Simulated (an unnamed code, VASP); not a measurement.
# TiSb in VASP and in the unnamed code

```
Ti Sb
1.0
     4.10330    0.00000    0.00000
    -2.05165    3.55356    0.00000
     0.00000    0.00000    6.28360
Ti Sb
2 2
Cartesian
  0.0000 0.0000 0.0000
  0.0000 0.0000 3.1418
  0.0000 2.3690 1.5709
  2.0516 1.1845 4.7127
```

Alike in both runs: task electric field gradients; functional LDA; k mesh 12 × 12 × 7; occupations fermi-dirac, width 0.03 eV; no spin polarisation.

|  | VASP | unnamed code |
| --- | --- | --- |
| version | VASP 6.6.1 | unnamed code |
| potentials or method | VASP PAW LDA potentials, release 64 (Ti_sv, Sb), cutoff 520 eV | all-electron PAW with datasets made for the crystal, scalar-relativistic |

|  | VASP | unnamed code | unnamed code less VASP |
| --- | --- | --- | --- |
| pressure (GPa) | -8.3 | -8.5 | -0.22 |
| traceless stress, the component that is largest in VASP (GPa) | -0.35 | -0.39 | -0.033 |
| size of Vzz on the site where it differs most (V/Å²) | 51.8 | 56.1 | +4.23 |

LDA's correlation is that of Perdew and Zunger in VASP and of Perdew and Wang (1992) in the unnamed code. The unnamed code ran all-electron here, and VASP with PAW potentials.

Neither program's run includes spin-orbit coupling.

Run times:

- unnamed code: 65 s of wall time on 1 thread of an Arm Neoverse V1, started by `dft run input.yaml --threads 1 --pin off --max-ram 4096MiB --backend cpu --events-out ev --progress --plain --runs-dir out`.

Each run was timed once on a shared host, so it is rough. A run may also have computed things that aren't shown. The unnamed code was a development build. These times show the scale of the cost.
